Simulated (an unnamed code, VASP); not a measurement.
## TaCuN2 in VASP and in the unnamed code

```xyz
4
Lattice="1.5628 0.9023 5.7932 -1.5628 0.9023 5.7932 0.0000 -1.8045 5.7932" Properties=species:S:1:pos:R:3 pbc="T T T"
Ta    0.0000    0.0000    8.6898
Cu    0.0000    0.0000    0.0000
N     0.0000    0.0000    2.0682
N     0.0000    0.0000   15.3115
```

Change from the starting cell: volume scaled by 0.99.

Alike in both runs: task single point; functional PBEsol; k mesh 12 × 12 × 12; occupations fermi-dirac, width 0.05 eV; no spin polarisation.

```csv
,VASP,unnamed code
version,VASP 6.6.1,unnamed code
potentials or method,"VASP PAW PBE potentials, release 64 (Ta_pv, Cu, N), cutoff 520 eV","all-electron LAPW, scalar-relativistic"
```

```csv
,VASP,unnamed code,unnamed code less VASP
pressure (GPa),21.6,20.1,-1.57
"traceless stress, the component that is largest in VASP (GPa)",-16.21,-15.90,+0.311
rms of the force components (eV/Å),2.745,2.694,-0.0503
```

VASP's potentials were made for PBE, not for PBEsol. Atom by atom the forces differ by 0.050 eV/Å (rms over components). The unnamed code ran all-electron here, and VASP with PAW potentials.

Spin-orbit coupling is off throughout.

Cost of the runs:

- unnamed code: 5.2 min of wall time on 1 thread of an Arm Neoverse V1, started by `dft run input.yaml --threads 1 --pin off --max-ram 4096MiB --backend cpu --events-out ev --progress --plain --runs-dir out`.

Each time is that of a single run on a host shared with other jobs, which can slow it. A run may also have computed things that aren't shown. The unnamed code was a development build.
